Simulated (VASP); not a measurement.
# BAs in VASP: single point with PBE+D4

Aim: the single point of BAs with PBE+D4.

Everything below comes from runs of VASP 6.6.1. Logs are shortened: lines on timing, memory, paths and dates and some standing lists are left out, and cuts for length are marked.

**1. The cell of the first run**

The cell holds a slab with vacuum, 8 atoms: a = 6.723 Å, b = 6.723 Å, c = 23.400 Å, α = 90.00°, β = 90.00°, γ = 120.00°.

**2. Single point, PBE+D4**

Contents of INCAR:

```
PREC = Accurate ; ENCUT = 420
EDIFF = 1E-6 ; ISMEAR = 0
SIGMA = 0.04 ; LREAL = F
LASPH = T ; NELM = 120
ALGO = Normal ; ISIF = 2
LWAVE = F ; LCHARG = F
LDIPOL = T ; IDIPOL = 3
DIPOL = 0.5 0.5 0.685 ; GGA = PE
IVDW = 13 ; NBANDS = 26
GGA_COMPAT = F ; NELMDL = -8
```

Contents of KPOINTS:

```
regular mesh
0
Gamma
  6 6 1
```

Contents of POSCAR:

```
BAs
1.0
    0.0000000000      6.7233316232      0.0000000000
   -5.8225760264     -3.3616658613      0.0000000000
    0.0000000000      0.0000000000     23.4000000000
B As
4 4
Direct
    0.4166670000      0.3333330000      0.6858565235
    0.4164933939      0.8333005438      0.6857763479
    0.9166790858      0.3333954204      0.6857185773
    0.9165979162      0.8333023857      0.6858240373
    0.5832753954      0.1668886843      0.6846114519
    0.5833520542      0.6667493329      0.6838985010
    0.0829043852      0.1663701037      0.6847734291
    0.0835506642      0.6666511261      0.6871706718
```

Potentials or basis: VASP PAW PBE potentials, release 64 (B, As).

Command:

```
cat potpaw_PBE.64/B/POTCAR potpaw_PBE.64/As/POTCAR > POTCAR
mpirun -np 1 vasp_std > vasp.out
```

OUTCAR:

```text
PREC = Accurate
   ENCUT = 420
   EDIFF = 1E-6
   ISMEAR = 0
   LREAL = F
   LASPH = T
   NELM = 120
   ISIF = 2
   GGA = PE
   IVDW = 13
   NELMDL = -8

 ion  position               nearest neighbor table
   1  0.417  0.333  0.686-   5 1.94   6 1.94   7 1.94
   2  0.416  0.833  0.686-   8 1.94   6 1.94   5 1.94
   3  0.917  0.333  0.686-   7 1.94   8 1.94   5 1.94
   4  0.917  0.833  0.686-   7 1.94   6 1.94   8 1.94
   5  0.583  0.167  0.685-   1 1.94   3 1.94   2 1.94
   6  0.583  0.667  0.684-   4 1.94   2 1.94   1 1.94
   7  0.083  0.166  0.685-   4 1.94   3 1.94   1 1.94
   8  0.084  0.667  0.687-   2 1.94   3 1.94   4 1.94

  LATTYP: Found a hexagonal cell.
 ALAT       =     6.7233316232
 C/A-ratio  =     3.4804173454

  Lattice vectors:

 A1 = (   0.0000000000,   6.7233316232,   0.0000000000)
 A2 = (  -5.8225760264,  -3.3616658613,   0.0000000000)
 A3 = (   0.0000000000,   0.0000000000,  23.4000000000)

Analysis of symmetry for initial positions (statically):
=====================================================================
 Subroutine PRICEL returns:
 Original cell was already a primitive cell.

 Routine SETGRP: Setting up the symmetry group for a
 hexagonal supercell.

 Subroutine GETGRP returns: Found  1 space group operations
 (whereof  1 operations were pure point group operations)
 out of a pool of 24 trial point group operations.

The static configuration has the point symmetry C_1 .

Analysis of symmetry for dynamics (positions and initial velocities):
=====================================================================
 Subroutine PRICEL returns:
 Original cell was already a primitive cell.

 Routine SETGRP: Setting up the symmetry group for a
 hexagonal supercell.

 Subroutine GETGRP returns: Found  1 space group operations
 (whereof  1 operations were pure point group operations)
 out of a pool of 24 trial point group operations.

The dynamic configuration has the point symmetry C_1 .

 Subroutine INISYM returns: Found  1 space group operations
 (whereof  1 operations are pure point group operations),
 and found     1 'primitive' translations

----------------------------------------------------------------------------------------

                                     Primitive cell

  volume of cell :     916.0424

  direct lattice vectors                    reciprocal lattice vectors
     0.000000000  6.723331623  0.000000000    -0.085872646  0.148735784  0.000000000
    -5.822576026 -3.361665861  0.000000000    -0.171745289  0.000000000  0.000000000
     0.000000000  0.000000000 23.400000000     0.000000000  0.000000000  0.042735043

  length of vectors
     6.723331623  6.723331685 23.400000000     0.171745290  0.171745289  0.042735043

  position of ions in fractional coordinates (direct lattice)
     0.416667000  0.333333000  0.685856524
     0.416493394  0.833300544  0.685776348
     0.916679086  0.333395420  0.685718577
     0.916597916  0.833302386  0.685824037
     0.583275395  0.166888684  0.684611452
     0.583352054  0.666749333  0.683898501
     0.082904385  0.166370104  0.684773429
     0.083550664  0.666651126  0.687170672

  ion indices of the primitive-cell ions
   primitive index   ion index
                 1           1
                 2           2
                 3           3
                 4           4
                 5           5
                 6           6
                 7           7
                 8           8

----------------------------------------------------------------------------------------

 KPOINTS: regular mesh

Automatic generation of k-mesh.
 Grid dimensions read from file:
 generate k-points for:    6    6    1

 Generating k-lattice:

  Cartesian coordinates                     Fractional coordinates (reciprocal lattice)
    -0.014312108  0.024789297  0.000000000     0.166666667  0.000000000  0.000000000
    -0.028624215  0.000000000  0.000000000     0.000000000  0.166666667  0.000000000
     0.000000000  0.000000000  0.042735043     0.000000000  0.000000000  1.000000000

  Length of vectors
     0.028624215  0.028624215  0.042735043

  Shift w.r.t. Gamma in fractional coordinates (k-lattice)
     0.000000000  0.000000000  0.000000000

 Subroutine IBZKPT returns following result:
 ===========================================

 Found     20 irreducible k-points:

 Following reciprocal coordinates:
            Coordinates               Weight
  0.000000  0.000000  0.000000      1.000000
  0.166667 -0.000000  0.000000      2.000000
  0.000000  0.166667  0.000000      2.000000
 -0.166667  0.166667  0.000000      2.000000
  0.333333 -0.000000  0.000000      2.000000
  0.000000  0.333333  0.000000      2.000000
[... 12 lines left out ...]
  0.500000 -0.166667  0.000000      2.000000
  0.333333  0.333333  0.000000      2.000000
   k-points           NKPTS =     20   k-points in BZ     NKDIM =     20   number of bands    NBANDS=     26
   number of dos      NEDOS =    301   number of ions     NIONS =      8
   total plane-waves  NPLWV = 368640
   dimension x,y,z NGX =    48 NGY =   48 NGZ =  160
   dimension x,y,z NGXF=    96 NGYF=   96 NGZF=  320
   ions per type =               4   4
   NGX,Y,Z   is equivalent  to a cutoff of  11.87, 11.87, 11.37 a.u.
   NGXF,Y,Z  is equivalent  to a cutoff of  23.74, 23.74, 22.73 a.u.
 SYSTEM =  unknown system
   PREC   = accura    normal or accurate (medium, high low for compatibility)
   ISTART =      0    job   : 0-new  1-cont  2-samecut
   ICHARG =      2    charge: 1-file 2-atom 10-const
   ISPIN  =      1    spin polarized calculation?
   LNONCOLLINEAR =      F non collinear calculations
   LSORBIT =      F    spin-orbit coupling
   LASPH  =      T    aspherical Exc in radial PAW
   ENCUT  =  420.0 eV  30.87 Ry    5.56 a.u.  11.23 11.23 39.10*2*pi/ulx,y,z
   NELM   =    120;   NELMIN=  2; NELMDL= -8     # of ELM steps
   EDIFF  = 0.1E-05   stopping-criterion for ELM
   LREAL  =      F    real-space projection
   EDIFFG = 0.1E-04   stopping-criterion for IOM
   NSW    =      0    number of steps for IOM
   IBRION =     -1    ionic relax: 0-MD 1-quasi-New 2-CG
   NFREE  =      0    steps in history (QN), initial steepest desc. (CG)
   ISIF   =      2    stress and relaxation
   ISYM   =      2    0-nonsym 1-usesym 2-fastsym
   POTIM  = 0.5000    time-step for ionic-motion
   TEBEG  =    0.0;   TEEND  =   0.0 temperature during run
   PSTRESS=    0.0 pullay stress
   NELECT =      32.0000    total number of electrons
   NUPDOWN=      -1.0000    fix difference up-down
   EMIN   =  10.00;   EMAX   =-10.00  energy-range for DOS
   EFERMI =   0.00;   METHOD = LEGACY
   ISMEAR =     0;   SIGMA  =   0.04  broadening in eV -4-tet -1-fermi 0-gaus
   EFERMI_NEDOS =   21; number of points for ismear=-14 and -15
   IALGO  =     38    algorithm
   IMIX   =      4    mixing-type and parameters
     AMIX     =   0.40;   BMIX     =  1.00
     AMIX_MAG =   1.60;   BMIX_MAG =  1.00
  volume/ion in A,a.u.               =     114.51       772.72
  Fermi-wavevector in a.u.,A,eV,Ry     =   0.535163  1.011312  3.896705  0.286400
  Thomas-Fermi vector in A             =   1.559901
   LORBIT       =      0    0 simple, 1 ext, 2 COOP (PROOUT), +10 PAW based schemes
   GGA     = PE    functional components
   LHFCALC =     F    Hartree Fock is set to
   AEXX    =    0.0000 exact exchange contribution
   IVDW    =    13    specifies the selected vdW correction
   LEPSILON=     F    determine dielectric tensor
   LRPA    =     F    only Hartree local field effects (RPA)
 non-spin polarized calculation
 Gauss-broadening in eV      SIGMA  =   0.04
  energy-cutoff  :      420.00
  volume of cell :      916.04
 maximum number of plane-waves:     17955
 NGX is ok and might be reduce to    48
   NGX = 23   NGY = 23   NGZ = 79

 dipolmoment           0.000000      0.000000     -0.000003 electrons x Angstroem

 number of electron      32.0000002 magnetization

 dipolmoment           0.000000      0.000000      0.002961 electrons x Angstroem

 Free energy of the ion-electron system (eV)
  ---------------------------------------------------
  ext. energy  EPLUGINS =         0.00000000
  ---------------------------------------------------
  free energy    TOTEN  =       -42.54019455 eV

  energy without entropy =      -42.54019455  energy(sigma->0) =      -42.54019455

 E-fermi :  -3.4035     XC(G=0):  -1.8526

 val. band max:       -3.6067864190   @ k =   0.3333   0.3333   0.0000
 cond. band min:      -2.8681196651   @ k =   0.3333   0.3333   0.0000
 fundamental gap:      0.7386667539
 Fermi energy:        -3.4035003976

 k-point     1 :       0.0000    0.0000    0.0000
  band No.  band energies     occupation
      1     -17.5230      2.00000
      2     -15.0709      2.00000
      3     -15.0684      2.00000
      4     -15.0668      2.00000
      5     -11.8895      2.00000
      6     -11.8881      2.00000
[... 18 lines left out ...]
     25       1.0080      0.00000
     26       1.2793      0.00000

 k-point     2 :       0.1667   -0.0000    0.0000
  band No.  band energies     occupation
      1     -17.4252      2.00000
      2     -15.4053      2.00000
      3     -15.1094      2.00000
      4     -15.1050      2.00000
      5     -11.7044      2.00000
      6     -11.6999      2.00000
[... 18 lines left out ...]
     25       1.1270      0.00000
     26       1.4731      0.00000

 k-point     3 :       0.0000    0.1667    0.0000
  band No.  band energies     occupation
      1     -17.4252      2.00000
      2     -15.4050      2.00000
      3     -15.1099      2.00000
      4     -15.1049      2.00000
      5     -11.7051      2.00000
      6     -11.6991      2.00000
[... 18 lines left out ...]
     25       1.1270      0.00000
     26       1.4730      0.00000

 k-point     4 :      -0.1667    0.1667    0.0000
  band No.  band energies     occupation
      1     -17.4252      2.00000
      2     -15.4052      2.00000
      3     -15.1095      2.00000
      4     -15.1051      2.00000
      5     -11.7042      2.00000
      6     -11.6999      2.00000
[... 18 lines left out ...]
     25       1.1270      0.00000
     26       1.4734      0.00000

 k-point     5 :       0.3333   -0.0000    0.0000
  band No.  band energies     occupation
      1     -17.1352      2.00000
      2     -16.0522      2.00000
      3     -15.1817      2.00000
      4     -15.1755      2.00000
      5     -11.2564      2.00000
      6     -11.2489      2.00000
[... 18 lines left out ...]
     25       1.4753      0.00000
     26       1.8442      0.00000

 k-point     6 :       0.0000    0.3333    0.0000
  band No.  band energies     occupation
      1     -17.1351      2.00000
      2     -16.0521      2.00000
      3     -15.1827      2.00000
      4     -15.1748      2.00000
      5     -11.2577      2.00000
      6     -11.2472      2.00000
[... 311 lines left out ...]
 k-point    17 :      -0.3333    0.5000    0.0000
  band No.  band energies     occupation
      1     -16.8507      2.00000
      2     -16.3054      2.00000
      3     -15.7971      2.00000
      4     -14.7428      2.00000
      5     -11.4895      2.00000
      6     -10.2355      2.00000
[... 18 lines left out ...]
     25       1.6470      0.00000
     26       1.9462      0.00000

 k-point    18 :       0.1667    0.3333    0.0000
  band No.  band energies     occupation
      1     -16.8507      2.00000
      2     -16.3053      2.00000
      3     -15.7972      2.00000
      4     -14.7428      2.00000
      5     -11.4896      2.00000
      6     -10.2357      2.00000
[... 18 lines left out ...]
     25       1.6267      0.00000
     26       1.9428      0.00000

 k-point    19 :       0.5000   -0.1667    0.0000
  band No.  band energies     occupation
      1     -16.8507      2.00000
      2     -16.3053      2.00000
      3     -15.7971      2.00000
      4     -14.7426      2.00000
      5     -11.4897      2.00000
      6     -10.2359      2.00000
[... 18 lines left out ...]
     25       1.6510      0.00000
     26       1.9459      0.00000

 k-point    20 :       0.3333    0.3333    0.0000
  band No.  band energies     occupation
      1     -16.3937      2.00000
      2     -16.3926      2.00000
      3     -16.3896      2.00000
      4     -14.5551      2.00000
      5     -11.5459      2.00000
      6      -9.6747      2.00000
[... 18 lines left out ...]
     25       1.4494      0.00000
     26       1.4558      0.00000

------------------------ aborting loop because EDIFF is reached ----------------------------------------

 vacuum level on the upper side and lower side of the slab       (xc-potential included)         0.001        -0.012

  DFT-D4 for vdW energy calculation

  Edisp (eV):   -1.29993

  FORCE on cell =-STRESS in cart. coord.  units (eV):
  Direction    XX          YY          ZZ          XY          YZ          ZX
  --------------------------------------------------------------------------------------
  -------------------------------------------------------------------------------------
  Total       2.04825     2.04453    -0.02988     0.00246    -0.00293    -0.00055
  in kB       3.58243     3.57593    -0.05227     0.00430    -0.00512    -0.00097
  external pressure =        2.37 kB  Pullay stress =        0.00 kB

 VOLUME and BASIS-vectors are now :
 -----------------------------------------------------------------------------
  energy-cutoff  :      420.00
  volume of cell :      916.04
      direct lattice vectors                 reciprocal lattice vectors
     0.000000000  6.723331623  0.000000000    -0.085872646  0.148735784  0.000000000
    -5.822576026 -3.361665861  0.000000000    -0.171745289  0.000000000  0.000000000
     0.000000000  0.000000000 23.400000000     0.000000000  0.000000000  0.042735043

 POSITION                                       TOTAL-FORCE (eV/Angst)
 -----------------------------------------------------------------------------------
     -1.94086      1.68084     16.04904        -0.005284     -0.048695     -0.029790
     -4.85196     -0.00105     16.04717        -0.032516      0.039157     -0.016146
     -1.94122      5.04237     16.04581         0.008487     -0.011319     -0.007593
     -4.85197      3.36131     16.04828         0.027702      0.017557     -0.017685
     -0.97172      3.36053     16.01991         0.032104      0.021306      0.028186
     -3.88220      1.68068     16.00322         0.014884     -0.012012      0.044230
     -0.96870     -0.00189     16.02370        -0.043620      0.046758      0.024925
     -3.88163     -1.67932     16.07979        -0.001758     -0.052751     -0.026127
 -----------------------------------------------------------------------------------
    total drift:                                0.000008      0.000014      0.000046

  FREE ENERGIE OF THE ION-ELECTRON SYSTEM (eV)
  ---------------------------------------------------
  free  energy   TOTEN  =       -43.8401264268 eV

  energy  without entropy=      -43.8401264268  energy(sigma->0) =      -43.84012643

 vacuum level on the upper side and lower side of the slab         1.265         1.252
```

Wall time 17 min (1 thread of Oxide Virtual Turin-like, shared host); peak memory 0.85 GiB.

Results:

```
Free energy                : -43.8401 eV
Largest force              : 0.069 eV/Å
Band gap on the k mesh     : 0.74 eV
Dispersion energy per atom : -0.162 eV
```

Forces on the atoms (eV/Å):
```
B   -0.005 -0.049 -0.030
B   -0.033  0.039 -0.016
B    0.008 -0.011 -0.008
B    0.028  0.018 -0.018
As   0.032  0.021  0.028
As   0.015 -0.012  0.044
As  -0.044  0.047  0.025
As  -0.002 -0.053 -0.026
```

Levels at points of the mesh, in eV from the valence-band top:
```tsv
k point	band 14	band 15	band 16	band 17	band 18	band 19
(0.00, 0.00, 0.00)	-1.07	-1.07	-1.06	1.43	1.44	1.44
(0.50, 0.00, 0.00)	-2.76	-1.26	-1.25	2.07	2.08	3.30
(0.00, 0.50, 0.00)	-2.77	-1.26	-1.25	2.07	2.08	3.30
(0.50, 0.50, 0.00)	-2.76	-1.26	-1.25	2.07	2.08	3.30
```

Caveat: semilocal functionals underestimate gaps, and a narrow one can read as zero.
